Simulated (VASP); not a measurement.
# Al (Fm-3m) in VASP: single point with PBEsol

Aim: the single point of Al with PBEsol.

Program: VASP 6.6.1. These are calculated values, not measurements. Logs are shortened: lines on timing, memory, paths and dates and some standing lists are left out, and cuts for length are marked.

## Step 1: The cell of the first run

It takes space group Fm-3m (No. 225, cubic). The conventional cell has a = 4.015 Å, b = 4.015 Å, c = 4.015 Å, α = 90.00°, β = 90.00°, γ = 90.00°. Within 3.7 Å of Al (site symmetry m-3m) lie 12 Al at 2.84 Å.

## Step 2: Single point, PBEsol

INCAR

```
ALGO = Normal
EDIFF = 1E-6
ENCUT = 500
GGA = PS
GGA_COMPAT = False
ISIF = 2
ISMEAR = 0
LASPH = True
LCHARG = False
LREAL = False
LWAVE = False
NBANDS = 8
NELM = 120
PREC = Accurate
SIGMA = 0.1
```

KPOINTS

```
k-points
0
Gamma
  28 28 28
```

POSCAR

```
Al
1.0
    0.0000000000      2.0075591387      2.0075591387
    2.0075591387      0.0000000000      2.0075591387
    2.0075591387      2.0075591387      0.0000000000
Al
1
Direct
    0.0000000000      0.0000000000      0.0000000000
```

Potentials or basis: VASP PAW PBE potentials, release 64 (Al).

Command:

```sh
$ cat potpaw_PBE.64/Al/POTCAR > POTCAR
$ mpirun -np 1 vasp_std > vasp.out
```

OUTCAR:

```text
EDIFF = 1E-6
   ENCUT = 500
   GGA = PS
   ISIF = 2
   ISMEAR = 0
   LASPH = True
   LREAL = False
   NELM = 120
   PREC = Accurate

 ion  position               nearest neighbor table
   1  0.000  0.000  0.000-

  LATTYP: Found a face centered cubic cell.
 ALAT       =     4.0151182774

  Lattice vectors:

 A1 = (   0.0000000000,   2.0075591387,   2.0075591387)
 A2 = (   2.0075591387,   0.0000000000,   2.0075591387)
 A3 = (   2.0075591387,   2.0075591387,   0.0000000000)

Analysis of symmetry for initial positions (statically):
=====================================================================
 Subroutine PRICEL returns:
 Original cell was already a primitive cell.

 Routine SETGRP: Setting up the symmetry group for a
 face centered cubic supercell.

 Subroutine GETGRP returns: Found 48 space group operations
 (whereof 48 operations were pure point group operations)
 out of a pool of 48 trial point group operations.

The static configuration has the point symmetry O_h .

Analysis of symmetry for dynamics (positions and initial velocities):
=====================================================================
 Subroutine PRICEL returns:
 Original cell was already a primitive cell.

 Routine SETGRP: Setting up the symmetry group for a
 face centered cubic supercell.

 Subroutine GETGRP returns: Found 48 space group operations
 (whereof 48 operations were pure point group operations)
 out of a pool of 48 trial point group operations.

The dynamic configuration has the point symmetry O_h .

 Subroutine INISYM returns: Found 48 space group operations
 (whereof 48 operations are pure point group operations),
 and found     1 'primitive' translations

----------------------------------------------------------------------------------------

                                     Primitive cell

  volume of cell :      16.1821

  direct lattice vectors                    reciprocal lattice vectors
     0.000000000  2.007559139  2.007559139    -0.249058666  0.249058666  0.249058666
     2.007559139  0.000000000  2.007559139     0.249058666 -0.249058666  0.249058666
     2.007559139  2.007559139  0.000000000     0.249058666  0.249058666 -0.249058666

  length of vectors
     2.839117361  2.839117361  2.839117361     0.431382263  0.431382263  0.431382263

  position of ions in fractional coordinates (direct lattice)
     0.000000000  0.000000000  0.000000000

  ion indices of the primitive-cell ions
   primitive index   ion index
                 1           1

----------------------------------------------------------------------------------------

 KPOINTS: k-points

Automatic generation of k-mesh.
 Grid dimensions read from file:
 generate k-points for:   28   28   28

 Generating k-lattice:

  Cartesian coordinates                     Fractional coordinates (reciprocal lattice)
    -0.008894952  0.008894952  0.008894952     0.035714286  0.000000000  0.000000000
     0.008894952 -0.008894952  0.008894952     0.000000000  0.035714286  0.000000000
     0.008894952  0.008894952 -0.008894952     0.000000000  0.000000000  0.035714286

  Length of vectors
     0.015406509  0.015406509  0.015406509

  Shift w.r.t. Gamma in fractional coordinates (k-lattice)
     0.000000000  0.000000000  0.000000000

 Subroutine IBZKPT returns following result:
 ===========================================

 Found    624 irreducible k-points:

 Following reciprocal coordinates:
            Coordinates               Weight
  0.000000  0.000000  0.000000      1.000000
  0.035714  0.000000  0.000000      8.000000
  0.071429  0.000000  0.000000      8.000000
  0.107143  0.000000  0.000000      8.000000
  0.142857  0.000000  0.000000      8.000000
  0.178571  0.000000  0.000000      8.000000
[... 16 lines left out ...]
  0.285714  0.035714  0.000000     24.000000
  0.321429  0.035714  0.000000     24.000000
 [... further k-points ...]
   k-points           NKPTS =    624   k-points in BZ     NKDIM =    624   number of bands    NBANDS=      8
   number of dos      NEDOS =    301   number of ions     NIONS =      1
   total plane-waves  NPLWV =  13824
   dimension x,y,z NGX =    24 NGY =   24 NGZ =   24
   dimension x,y,z NGXF=    48 NGYF=   48 NGZF=   48
   ions per type =               1
   NGX,Y,Z   is equivalent  to a cutoff of  14.05, 14.05, 14.05 a.u.
   NGXF,Y,Z  is equivalent  to a cutoff of  28.11, 28.11, 28.11 a.u.
 SYSTEM =  unknown system
   PREC   = accura    normal or accurate (medium, high low for compatibility)
   ISTART =      0    job   : 0-new  1-cont  2-samecut
   ICHARG =      2    charge: 1-file 2-atom 10-const
   ISPIN  =      1    spin polarized calculation?
   LNONCOLLINEAR =      F non collinear calculations
   LSORBIT =      F    spin-orbit coupling
   LASPH  =      T    aspherical Exc in radial PAW
   ENCUT  =  500.0 eV  36.75 Ry    6.06 a.u.   5.18  5.18  5.18*2*pi/ulx,y,z
   NELM   =    120;   NELMIN=  2; NELMDL= -5     # of ELM steps
   EDIFF  = 0.1E-05   stopping-criterion for ELM
   LREAL  =      F    real-space projection
   EDIFFG = 0.1E-04   stopping-criterion for IOM
   NSW    =      0    number of steps for IOM
   IBRION =     -1    ionic relax: 0-MD 1-quasi-New 2-CG
   NFREE  =      0    steps in history (QN), initial steepest desc. (CG)
   ISIF   =      2    stress and relaxation
   ISYM   =      2    0-nonsym 1-usesym 2-fastsym
   POTIM  = 0.5000    time-step for ionic-motion
   TEBEG  =    0.0;   TEEND  =   0.0 temperature during run
   PSTRESS=    0.0 pullay stress
   NELECT =       3.0000    total number of electrons
   NUPDOWN=      -1.0000    fix difference up-down
   EMIN   =  10.00;   EMAX   =-10.00  energy-range for DOS
   EFERMI =   0.00;   METHOD = LEGACY
   ISMEAR =     0;   SIGMA  =   0.10  broadening in eV -4-tet -1-fermi 0-gaus
   EFERMI_NEDOS =   21; number of points for ismear=-14 and -15
   IALGO  =     38    algorithm
   IMIX   =      4    mixing-type and parameters
     AMIX     =   0.40;   BMIX     =  1.00
     AMIX_MAG =   1.60;   BMIX_MAG =  1.00
  volume/ion in A,a.u.               =      16.18       109.20
  Fermi-wavevector in a.u.,A,eV,Ry     =   0.933477  1.764016 11.855832  0.871379
  Thomas-Fermi vector in A             =   2.060182
   LORBIT       =      0    0 simple, 1 ext, 2 COOP (PROOUT), +10 PAW based schemes
   GGA     = PS    functional components
   LHFCALC =     F    Hartree Fock is set to
   AEXX    =    0.0000 exact exchange contribution
   IVDW    =     0    specifies the selected vdW correction
   LEPSILON=     F    determine dielectric tensor
   LRPA    =     F    only Hartree local field effects (RPA)
 non-spin polarized calculation
 Gauss-broadening in eV      SIGMA  =   0.10
  energy-cutoff  :      500.00
  volume of cell :       16.18
 maximum number of plane-waves:       424
 NGX is ok and might be reduce to    24

 number of electron       3.0000000 magnetization

 Free energy of the ion-electron system (eV)
  ---------------------------------------------------
  ext. energy  EPLUGINS =         0.00000000
  ---------------------------------------------------
  free energy    TOTEN  =        -4.09260828 eV

  energy without entropy =       -4.09054018  energy(sigma->0) =       -4.09157423

 E-fermi :   8.1532     XC(G=0): -10.3280

 val. band max:        8.1348618965   @ k =   0.5000   0.3929   0.0000
 cond. band min:       8.1553677923   @ k =  -0.3214   0.3929   0.0714
 fundamental gap:      0.0205058958
 Fermi energy:         8.1531758394

 k-point     1 :       0.0000    0.0000    0.0000
  band No.  band energies     occupation
      1      -3.1110      2.00000
      2      20.8566      0.00000
      3      20.8566      0.00000
      4      20.8566      0.00000
      5      22.4963      0.00000
      6      22.4963      0.00000
      7      22.4963      0.00000
      8      24.7801      0.00000

 k-point     2 :       0.0357    0.0000    0.0000
  band No.  band energies     occupation
      1      -3.0759      2.00000
      2      20.0844      0.00000
      3      20.7190      0.00000
      4      20.7190      0.00000
      5      22.6893      0.00000
      6      22.6893      0.00000
      7      22.8671      0.00000
      8      25.1565      0.00000

 k-point     3 :       0.0714    0.0000    0.0000
  band No.  band energies     occupation
      1      -2.9705      2.00000
      2      18.7313      0.00000
      3      20.4228      0.00000
      4      20.4228      0.00000
      5      23.1079      0.00000
      6      23.1483      0.00000
      7      23.1483      0.00000
      8      26.1966      0.00000

 k-point     4 :       0.1071    0.0000    0.0000
  band No.  band energies     occupation
      1      -2.7952      2.00000
      2      17.2805      0.00000
      3      20.0994      0.00000
      4      20.0994      0.00000
      5      23.1029      0.00000
      6      23.7259      0.00000
      7      23.7259      0.00000
      8      26.2937      0.00000

 k-point     5 :       0.1429    0.0000    0.0000
  band No.  band energies     occupation
      1      -2.5501      2.00000
      2      15.8219      0.00000
      3      19.7999      0.00000
      4      19.7999      0.00000
      5      23.0058      0.00000
      6      24.2809      0.00000
      7      24.2809      0.00000
      8      25.6812      0.00000

 k-point     6 :       0.1786    0.0000    0.0000
  band No.  band energies     occupation
      1      -2.2356      2.00000
      2      14.3852      0.00000
      3      19.5430      0.00000
      4      19.5430      0.00000
      5      22.8840      0.00000
      6      24.2987      0.00000
      7      24.2987      0.00000
      8      25.6812      0.00000

 k-point     7 :       0.2143    0.0000    0.0000
  band No.  band energies     occupation
      1      -1.8521      2.00000
      2      12.9843      0.00000
      3      19.3362      0.00000
      4      19.3362      0.00000
      5      22.7704      0.00000
      6      23.7258      0.00000
      7      23.7258      0.00000
      8      26.3645      0.00000

 k-point     8 :       0.2500    0.0000    0.0000
  band No.  band energies     occupation
      1      -1.4004      2.00000
      2      11.6268      0.00000
      3      19.1834      0.00000
      4      19.1834      0.00000
      5      22.6845      0.00000
      6      23.0702      0.00000
      7      23.0702      0.00000
      8      27.1334      0.00000

 k-point     9 :       0.2857    0.0000    0.0000
  band No.  band energies     occupation
      1      -0.8809      2.00000
      2      10.3177      0.00000
      3      19.0863      0.00000
      4      19.0863      0.00000
      5      22.4361      0.00000
      6      22.4361      0.00000
      7      22.6388      0.00000
      8      26.4968      0.00000

 k-point    10 :       0.3214    0.0000    0.0000
  band No.  band energies     occupation
      1      -0.2945      2.00000
      2       9.0603      0.00000
      3      19.0461      0.00000
      4      19.0461      0.00000
      5      21.8457      0.00000
      6      21.8457      0.00000
      7      22.6420      0.00000
      8      25.8898      0.00000
[... 78 lines left out ...]
 k-point    18 :       0.1071    0.0357    0.0000
  band No.  band energies     occupation
      1      -2.8302      2.00000
      2      17.7726      0.00000
      3      19.5487      0.00000
      4      20.4099      0.00000
      5      22.8087      0.00000
      6      23.5295      0.00000
      7      24.2152      0.00000
      8      25.6550      0.00000

 k-point    19 :       0.1429    0.0357    0.0000
  band No.  band energies     occupation
      1      -2.6084      2.00000
      2      16.3213      0.00000
      3      19.2110      0.00000
      4      20.1859      0.00000
      5      23.2796      0.00000
      6      23.5202      0.00000
      7      24.8150      0.00000
      8      24.9043      0.00000

 k-point    20 :       0.1786    0.0357    0.0000
  band No.  band energies     occupation
      1      -2.3170      2.00000
      2      14.8805      0.00000
      3      18.9240      0.00000
      4      19.9535      0.00000
      5      23.2786      0.00000
      6      23.6506      0.00000
      7      24.5784      0.00000
      8      25.0853      0.00000

 k-point    21 :       0.2143    0.0357    0.0000
  band No.  band energies     occupation
      1      -1.9566      2.00000
      2      13.4697      0.00000
      3      18.6912      0.00000
      4      19.7496      0.00000
      5      22.9832      0.00000
      6      23.2770      0.00000
      7      24.6574      0.00000
      8      25.1649      0.00000

 k-point    22 :       0.2500    0.0357    0.0000
  band No.  band energies     occupation
      1      -1.5276      2.00000
      2      12.0991      0.00000
      3      18.5144      0.00000
      4      19.5895      0.00000
      5      22.3409      0.00000
      6      23.1382      0.00000
      7      24.0304      0.00000
      8      25.9784      0.00000

 k-point    23 :       0.2857    0.0357    0.0000
  band No.  band energies     occupation
      1      -1.0308      2.00000
      2      10.7748      0.00000
      3      18.3948      0.00000
      4      19.4802      0.00000
      5      21.6842      0.00000
      6      23.0725      0.00000
      7      23.3986      0.00000
      8      26.6448      0.00000

 k-point    24 :       0.3214    0.0357    0.0000
  band No.  band energies     occupation
      1      -0.4668      2.00000
      2       9.5008      0.00000
      3      18.3329      0.00000
      4      19.4251      0.00000
      5      21.0689      0.00000
      6      22.8009      0.00000
      7      23.0571      0.00000
      8      26.3049      0.00000

 [... further k-points ...]

------------------------ aborting loop because EDIFF is reached ----------------------------------------

  FORCE on cell =-STRESS in cart. coord.  units (eV):
  Direction    XX          YY          ZZ          XY          YZ          ZX
  --------------------------------------------------------------------------------------
  -------------------------------------------------------------------------------------
  Total        0.0037295      0.0037295      0.0037295     -0.0000000      0.0000000      0.0000000
  in kB        0.3692560      0.3692560      0.3692560     -0.0000000      0.0000000      0.0000000
  external PRESSURE =       0.3692560 kB  Pullay stress =       0.0000000 kB

 VOLUME and BASIS-vectors are now :
 -----------------------------------------------------------------------------
  energy-cutoff  :      500.00
  volume of cell :       16.18
      direct lattice vectors                 reciprocal lattice vectors
     0.000000000  2.007559139  2.007559139    -0.249058666  0.249058666  0.249058666
     2.007559139  0.000000000  2.007559139     0.249058666 -0.249058666  0.249058666
     2.007559139  2.007559139  0.000000000     0.249058666  0.249058666 -0.249058666

 POSITION                                       TOTAL-FORCE (eV/Angst)
 -----------------------------------------------------------------------------------
      0.00000      0.00000      0.00000         0.000000      0.000000     -0.000000
 -----------------------------------------------------------------------------------
    total drift:                                0.000000     -0.000000     -0.000000

  FREE ENERGIE OF THE ION-ELECTRON SYSTEM (eV)
  ---------------------------------------------------
  free  energy   TOTEN  =        -4.0926082808 eV

  energy  without entropy=       -4.0905401791  energy(sigma->0) =       -4.09157423
```

It took 50 s on 1 thread of Intel Xeon (Emerald Rapids), shared host; peak memory 0.18 GiB.

Results:

- Free energy: -4.0926 eV
- Pressure: 0.0 GPa
- Band gap on the k mesh: zero (an odd number of electrons rules out a gap without spin polarisation)

Caveat: the PAW data sets were made with another functional, which shifts forces and pressure a little.

The gap in the log of VASP goes by the Fermi energy; the results here count the filled bands.